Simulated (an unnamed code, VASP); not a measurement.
# Be3Ru in VASP and in the unnamed code

The input INCAR:

```
PREC = Accurate
ENCUT = 520
EDIFF = 1E-7
ISMEAR = -1
SIGMA = 0.05
LREAL = F
LASPH = T
NELM = 60
ALGO = Normal
ISIF = 2
LWAVE = F
LCHARG = F
NBANDS = 18
```

KPOINTS

```
Automatic mesh
0
Gamma
  11 11 11
```

The input POSCAR:

```
Be3Ru
1.0
   -1.5825543000      1.5825543000      3.7486461000
    1.5825543000     -1.5825543000      3.7486461000
    1.5825543000      1.5825543000     -3.7486461000
Be Ru
3 1
Direct
    0.7500000000      0.2184055075      0.4684055075
    0.2500000000      0.7500000000      0.5000000000
    0.5000000000      0.5000000000      0.0000000000
    0.0000000000      0.0000000000      0.0000000000
```

Input for the unnamed code:

```yaml
crystal:
  lattice:
    - [-1.5825543, 1.5825543, 3.7486461]
    - [1.5825543, -1.5825543, 3.7486461]
    - [1.5825543, 1.5825543, -3.7486461]
  atoms:
    - { symbol: Be, position: [0.75, 0.21840550747610998, 0.46840550747611] }
    - { symbol: Be, position: [0.25, 0.75, 0.5] }
    - { symbol: Be, position: [0.5, 0.5, 0.0] }
    - { symbol: Ru, position: [0.0, 0.0, 0.0] }
kpoints:
  mp_grid:
    grid: [11, 11, 11]
hamiltonian:
  xc: lda
scf:
  occupations:
    method: fermi_dirac
    width: 0.05
output:
  forces: true
```

Alike in both runs: task single point; functional LDA; k mesh 11 × 11 × 11; occupations fermi-dirac, width 0.05 eV; no spin polarisation.

|  | VASP | unnamed code |
| --- | --- | --- |
| version | VASP 6.6.1 | unnamed code |
| potentials or method | VASP PAW LDA potentials, release 64 (Be, Ru_pv), cutoff 520 eV | plane waves, PAW |
| valence electrons in the cell | 20 | 22 |

VASP gave:

* rms of the force components (eV/Å): 0.255

Q: What did the unnamed code give for the same quantities?

A: rms of the force components (eV/Å): 0.254.

LDA's correlation is that of Perdew and Zunger in VASP and of Perdew and Wang (1992) in the unnamed code. Atom by atom the forces differ by 0.001 eV/Å (rms over components). VASP's potentials hold 20 valence electrons a cell and the unnamed code's 22, so a difference there can come from the potentials and not from the codes.
